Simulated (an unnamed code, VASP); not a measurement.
# BeH2 in VASP and in the unnamed code

File INCAR:

```
ALGO = Normal
EDIFF = 1E-6
EDIFFG = -0.01
ENCUT = 600
GGA = PE
IBRION = 2
ISIF = 3
ISMEAR = 0
LASPH = True
LCHARG = False
LREAL = Auto
LWAVE = False
NELM = 80
NSW = 100
PREC = Accurate
SIGMA = 0.02
```

Contents of KPOINTS:

```
k-points
0
Gamma
  6 4 4
```

Contents of POSCAR:

```
BeH2
1.0
    4.5095217542      0.0000000000      0.0000000000
    0.0000000000      6.3331641323      0.0000000000
    0.0000000000      0.0000000000      7.0108458513
Be H
6 12
Direct
    0.7500000000      0.2855334135      0.1002741110
    0.2500000000      0.7144665865      0.8997258890
    0.2500000000      0.2855334135      0.8997258890
    0.7500000000      0.7144665865      0.1002741110
    0.2500000000      0.0000000000      0.6195990099
    0.7500000000      0.0000000000      0.3804009901
    0.0000000000      0.2074423188      0.0000000000
    0.5000000000      0.2074423188      0.0000000000
    0.7500000000      0.5000000000      0.1555501928
    0.7500000000      0.1982314202      0.2865920448
    0.2500000000      0.5000000000      0.8444498072
    0.5000000000      0.7925576812      0.0000000000
    0.0000000000      0.7925576812      0.0000000000
    0.2500000000      0.8017685798      0.7134079552
    0.2500000000      0.1982314202      0.7134079552
    0.7500000000      0.8017685798      0.2865920448
    0.5000000000      0.0000000000      0.5000000000
    0.0000000000      0.0000000000      0.5000000000
```

Input for the unnamed code:

```yaml
crystal:
  lattice:
    - [4.5095217542, 0.0, 0.0]
    - [0.0, 6.3331641323, 0.0]
    - [0.0, 0.0, 7.0108458513]
  atoms:
    - { symbol: Be, position: [0.75, 0.2855334135, 0.100274111] }
    - { symbol: Be, position: [0.25, 0.7144665865, 0.899725889] }
    - { symbol: Be, position: [0.25, 0.2855334135, 0.899725889] }
    - { symbol: Be, position: [0.75, 0.7144665865, 0.100274111] }
    - { symbol: Be, position: [0.25, 0.0, 0.6195990099] }
    - { symbol: Be, position: [0.75, 0.0, 0.3804009901] }
    - { symbol: H, position: [0.0, 0.2074423188, 0.0] }
    - { symbol: H, position: [0.5, 0.2074423188, 0.0] }
    - { symbol: H, position: [0.75, 0.5, 0.1555501928] }
    - { symbol: H, position: [0.75, 0.1982314202, 0.2865920448] }
    - { symbol: H, position: [0.25, 0.5, 0.8444498072] }
    - { symbol: H, position: [0.5, 0.7925576812, 0.0] }
    - { symbol: H, position: [0.0, 0.7925576812, 0.0] }
    - { symbol: H, position: [0.25, 0.8017685798, 0.7134079552] }
    - { symbol: H, position: [0.25, 0.1982314202, 0.7134079552] }
    - { symbol: H, position: [0.75, 0.8017685798, 0.2865920448] }
    - { symbol: H, position: [0.5, 0.0, 0.5] }
    - { symbol: H, position: [0.0, 0.0, 0.5] }
basis:
  ecutwfc: 420
kpoints:
  mp_grid: { grid: [6, 4, 4] }
hamiltonian:
  xc: pbe
scf:
  occupations: { method: gaussian, width: 0.02 }
output:
  forces: true
  stress: true
  eigenvalues: true
  write_density: true
  write_potential: true
  elf: true
  volumetric_format: npy
relax:
  adjacent_minimum: "off"
  f_tol: 0.01
  max_steps: 80
  cell: { stress_tol: 0.05 }
```

Alike in both runs: task relaxation of cell and atoms; functional PBE; k mesh 6 × 4 × 4; occupations gaussian, width 0.02 eV; no spin polarisation.

|  | VASP | unnamed code |
| --- | --- | --- |
| version | VASP 6.6.1 | unnamed code |
| potentials or method | VASP PAW PBE potentials, release 64 (Be, H), cutoff 600 eV | scalar-relativistic, plane waves, PAW |
| valence electrons in the cell | 24 | 24 |

The unnamed code gave:

| Property | Result |
| --- | --- |
| gap on the k mesh at the Fermi level, each at its own relaxed structure (eV) | 5.81 |
| relaxed volume (Å³/atom) | 11.14 |
| relaxed cell length with the largest relative difference (Å) | 4.514 |

**Question.** What did VASP give for the same quantities?

**Answer.** gap on the k mesh at the Fermi level, each at its own relaxed structure (eV): 5.81; relaxed volume (Å³/atom): 11.12; relaxed cell length with the largest relative difference (Å): 4.510.

The unnamed code's warnings: xc potential rough in thin density.

Noted on VASP's run: the relaxation stopped at its first step, so nothing moved.

Time and hardware:

- unnamed code: 32 s of wall time on 1 thread of an Intel Xeon Platinum 8488C (Sapphire Rapids), started by `dft run input.yaml --threads 1 --pin off --max-ram 2560MiB --backend cpu --events-out ev --progress --plain --runs-dir out`.

Each time is that of a single run on a host shared with other jobs, which can slow it. The unnamed code's time covers its whole relaxation, of 3 steps. The unnamed code was a development build. These times show the scale of the cost.
